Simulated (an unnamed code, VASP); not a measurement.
One calculation of C, two programs

File INCAR:

```
SYSTEM = C
ALGO     = Normal         ! electronic algorithm
EDIFF    = 1E-7           ! SCF threshold, eV
ENCUT    = 520            ! plane-wave cutoff, eV
GGA      = PE             ! functional
ISIF     = 2              ! what is computed and relaxed
ISMEAR   = 0              ! smearing method
IVDW     = 12             ! dispersion correction
LASPH    = .TRUE.         ! aspherical terms in the spheres
LCHARG   = .TRUE.         ! write CHGCAR
LELF     = .TRUE.         ! ELF
LREAL    = .FALSE.        ! projectors in reciprocal space
LVHAR    = .TRUE.       
LWAVE    = .FALSE.        ! write WAVECAR
NBANDS   = 11             ! bands
NELM     = 80             ! most SCF steps
PREC     = Accurate       ! precision mode
SIGMA    = 0.15           ! smearing width, eV
```

KPOINTS

```
k-points
0
G
  21 21 12
  0 0 0
```

The input POSCAR:

```
C
1.0
    2.4235002309      0.0000000000      0.0000000000
   -1.2117501155      2.0988127660      0.0000000000
    0.0000000000      0.0000000000      3.5123178780
C
2
Direct
    0.3239632741      0.6479265481      0.0000000000
    0.6760367259      0.3520734519      0.0000000000
```

Input for the unnamed code:

```yaml
crystal:
  lattice:
    - [2.4235002309, 0.0, 0.0]
    - [-1.2117501155, 2.098812766, 0.0]
    - [0.0, 0.0, 3.512317878]
  atoms:
    - { symbol: C, position: [0.3239632741, 0.6479265481, 0.0] }
    - { symbol: C, position: [0.6760367259, 0.3520734519, 0.0] }
basis:
  ecutwfc: 520.0
kpoints:
  mp_grid: { grid: [21, 21, 12] }
hamiltonian:
  xc: pbe
  pseudopotentials: { kind: paw, paw: { folder: soft_1 } }
  dispersion: d3bj
scf:
  occupations: { method: gaussian, width: 0.15 }
output:
  forces: true
  stress: true
  eigenvalues: true
```

Change from the starting cell: mode 6 frozen in at -0.040 Å, equal normal strain along x, y and z -0.0167.

Alike in both runs: task single point; functional PBE; dispersion D3(BJ); k mesh 21 × 21 × 12; occupations gaussian, width 0.15 eV; no spin polarisation.

|  | VASP | unnamed code |
| --- | --- | --- |
| version | VASP 6.6.1 | unnamed code |
| potentials or method | VASP PAW PBE potentials, release 64 (C) | scalar-relativistic, plane waves, PAW |
| plane-wave cutoff (eV) | 520 | 520 |
| valence electrons in the cell | 8 | 8 |

```csv
,VASP,unnamed code,unnamed code less VASP
gap on the k mesh at the Fermi level (eV),none,none,-
pressure (GPa),18.6,18.2,-0.39
"traceless stress, the component that is largest in VASP (GPa)",19.85,19.49,-0.358
rms of the force components (eV/Å),2.485,2.486,+0.0007
```

Atom by atom the forces differ by 0.001 eV/Å (rms over components). A gap of «none» marks a metal or a gap that the smearing closes.

Cost of the runs:

- unnamed code: 19 s of wall time on 1 thread of an Arm Neoverse N1, started by `dft run input.yaml --threads 1 --pin off --max-ram 2048MiB --backend cpu --events-out ev --progress --plain --runs-dir out`.

Each run was timed once on a shared host, so it is rough. A run may also have computed things that aren't shown. The unnamed code was a development build.
